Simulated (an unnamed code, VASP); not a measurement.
## SiO2: VASP beside the unnamed code

INCAR

```
ALGO = Normal
EDIFF = 1E-7
EDIFFG = -0.01
ENCUT = 600
GGA = CA
IBRION = 2
ISIF = 3
ISMEAR = 0
LASPH = True
LCHARG = False
LREAL = False
LWAVE = False
NELM = 100
NSW = 80
PREC = Accurate
SIGMA = 0.02
```

Contents of KPOINTS:

```
k-points
0
Gamma
  6 6 4
```

Contents of POSCAR:

```
SiO2
1.0
    5.0605222284      0.0000000000      0.0000000000
   -2.5302611142      4.3825408062      0.0000000000
    0.0000000000      0.0000000000      5.5413533100
Si O
3 6
Direct
    0.0000000000      0.5000000000      0.3333333333
    0.5000000000      0.5000000000      0.6666666667
    0.5000000000      0.0000000000      0.0000000000
    0.5827892600      0.7913946300      0.8333333333
    0.7913946300      0.5827892600      0.5000000000
    0.7913946300      0.2086053700      0.1666666667
    0.4172107400      0.2086053700      0.8333333333
    0.2086053700      0.4172107400      0.5000000000
    0.2086053700      0.7913946300      0.1666666667
```

Input for the unnamed code:

```yaml
crystal:
  lattice:
    - [5.0605222284, 0.0, 0.0]
    - [-2.5302611142, 4.3825408062, 0.0]
    - [0.0, 0.0, 5.54135331]
  atoms:
    - { symbol: Si, position: [0.0, 0.5, 0.3333333333] }
    - { symbol: Si, position: [0.5, 0.5, 0.6666666667] }
    - { symbol: Si, position: [0.5, 0.0, 0.0] }
    - { symbol: O, position: [0.58278926, 0.79139463, 0.8333333333] }
    - { symbol: O, position: [0.79139463, 0.58278926, 0.5] }
    - { symbol: O, position: [0.79139463, 0.20860537, 0.1666666667] }
    - { symbol: O, position: [0.41721074, 0.20860537, 0.8333333333] }
    - { symbol: O, position: [0.20860537, 0.41721074, 0.5] }
    - { symbol: O, position: [0.20860537, 0.79139463, 0.1666666667] }
basis:
  ecutwfc: 420
kpoints:
  mp_grid: { grid: [6, 6, 4] }
hamiltonian:
  xc: lda
scf:
  occupations: { method: gaussian, width: 0.02 }
output:
  forces: true
  stress: true
  eigenvalues: true
relax:
  adjacent_minimum: "off"
  f_tol: 0.01
  max_steps: 60
  cell: { stress_tol: 0.05 }
```

Alike in both runs: task relaxation of cell and atoms; functional LDA; k mesh 6 × 6 × 4; occupations gaussian, width 0.02 eV; no spin polarisation.

```csv
,VASP,unnamed code
version,VASP 6.6.1,unnamed code
potentials or method,"VASP PAW LDA potentials, release 64 (Si, O)","scalar-relativistic, plane waves, PAW"
plane-wave cutoff (eV),600,420
valence electrons in the cell,48,48
```

|  | VASP | unnamed code | unnamed code less VASP |
| --- | --- | --- | --- |
| gap on the k mesh at the Fermi level, each at its own relaxed structure (eV) | 5.49 | 5.50 | +0.009 |
| relaxed volume (Å³/atom) | 13.52 | 13.50 | -0.027 |
| relaxed length of the cell vector where the two differ most in proportion (Å) | 5.043 | 5.039 | -0.0043 |

LDA's correlation is that of Perdew and Zunger in VASP and of Perdew and Wang (1992) in the unnamed code.

How long it took:

|  | VASP | unnamed code |
| --- | --- | --- |
| wall time | not given | 31 s |
| run on | 1 core | 2 threads |
| processor | Intel Xeon 8259CL | Intel Xeon Platinum 8259CL (Skylake/Cascade Lake) |
| launch command | `mpirun -np 1 vasp_std > vasp.out` | `dft run input.yaml --threads 2 --pin off --max-ram 5120MiB --backend cpu --events-out ev --progress --plain --runs-dir out` |

Each time is that of a single run on a shared host, so it is rough. The unnamed code's time covers its whole relaxation, of 8 steps. The unnamed code was a development build.
